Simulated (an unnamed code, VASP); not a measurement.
## One calculation of Al2O3, two programs

File POSCAR:

```
Al2O3
1.0
    2.3795714516      1.3738462181      4.3316358130
   -2.3795714516      1.3738462181      4.3316358130
    0.0000000000     -2.7476924363      4.3316358130
Al O
4 6
Direct
    0.8870706437      0.8424970642      0.8261820018
    0.6617755527      0.6704400455      0.6120346921
    0.1129293563      0.1575029358      0.1738179982
    0.3382244473      0.3295599545      0.3879653079
    0.0634092459      0.4356849000      0.7446931470
    0.7541956250      0.0723012134      0.4284149594
    0.4667436454      0.7511112280      0.0334460358
    0.9365907541      0.5643151000      0.2553068530
    0.2458043750      0.9276987866      0.5715850406
    0.5332563546      0.2488887720      0.9665539642
```

INCAR.step1

```
SYSTEM = Al2O3
PREC = Accurate
ENCUT = 660
ISMEAR = 0
SIGMA = 0.05
LREAL = .FALSE.
LASPH = .TRUE.
NELM = 120
NBANDS = 35
GGA = PE
ALGO = Normal
EDIFF = 1E-5
LWAVE = .TRUE.
LCHARG = .FALSE.
GGA_COMPAT = .FALSE.
```

The input INCAR.step2:

```
SYSTEM = Al2O3
PREC = Accurate
ENCUT = 660
EDIFF = 1E-6
ISMEAR = 0
SIGMA = 0.05
LREAL = .FALSE.
LASPH = .TRUE.
NELM = 120
ALGO = Normal
ISIF = 2
LWAVE = .FALSE.
LCHARG = .FALSE.
METAGGA = R2SCAN
LMIXTAU = .TRUE.
NBANDS = 35
ISTART = 1
GGA_COMPAT = .FALSE.
```

Contents of KPOINTS:

```
regular mesh
0
G
  6 6 6
  0 0 0
```

Input for the unnamed code:

```yaml
crystal:
  lattice:
    - [2.3795714516, 1.3738462181, 4.331635813]
    - [-2.3795714516, 1.3738462181, 4.331635813]
    - [0.0, -2.7476924363, 4.331635813]
  atoms:
    - { symbol: Al, position: [0.8870706437, 0.8424970642, 0.8261820018] }
    - { symbol: Al, position: [0.6617755527, 0.6704400455, 0.6120346921] }
    - { symbol: Al, position: [0.1129293563, 0.1575029358, 0.1738179982] }
    - { symbol: Al, position: [0.3382244473, 0.3295599545, 0.3879653079] }
    - { symbol: O, position: [0.0634092459, 0.4356849, 0.744693147] }
    - { symbol: O, position: [0.754195625, 0.0723012134, 0.4284149594] }
    - { symbol: O, position: [0.4667436454, 0.751111228, 0.0334460358] }
    - { symbol: O, position: [0.9365907541, 0.5643151, 0.255306853] }
    - { symbol: O, position: [0.245804375, 0.9276987866, 0.5715850406] }
    - { symbol: O, position: [0.5332563546, 0.248888772, 0.9665539642] }
basis:
  ecutwfc: 500
kpoints:
  mp_grid: { grid: [6, 6, 6] }
hamiltonian:
  xc: r2scan
scf:
  occupations: { method: gaussian, width: 0.05 }
output:
  forces: true
  stress: true
  eigenvalues: true
```

Change from the starting cell: mode 20 (577.9 1/cm) frozen in, largest displacement -0.150 Å.

Alike in both runs: task single point; functional r2SCAN; k mesh 6 × 6 × 6; occupations gaussian, width 0.05 eV; no spin polarisation.

|  | VASP | unnamed code |
| --- | --- | --- |
| version | VASP 6.6.1 | unnamed code |
| potentials or method | VASP PAW PBE potentials, release 64 (Al, O), cutoff 660 eV | scalar-relativistic, plane waves, PAW |
| valence electrons in the cell | 48 | 48 |

```csv
,VASP,unnamed code,unnamed code less VASP
gap on the k mesh at the Fermi level (eV),6.14,6.11,-0.028
least direct gap on the mesh (eV),6.14,6.11,-0.028
pressure (GPa),6.0,6.8,+0.72
"traceless stress, the component that is largest in VASP (GPa)",3.41,3.07,-0.341
rms of the force components (eV/Å),2.031,2.004,-0.0262
```

VASP's potentials were made for PBE, not for r2SCAN. Atom by atom the forces differ by 0.034 eV/Å (rms over components). With one functional, cell and mesh, what is left measures potentials, basis and numerics.

Run times:

- unnamed code: 22 s of wall time on 2 threads of an Intel Xeon Platinum 8175M (Skylake/Cascade Lake), started by `dft run input.yaml --threads 2 --pin off --max-ram 5120MiB --backend cpu --events-out ev --progress --plain --runs-dir out`.

Each time is that of a single run on a shared host, so it is rough. A time includes anything else that the run computed. The unnamed code was a development build.
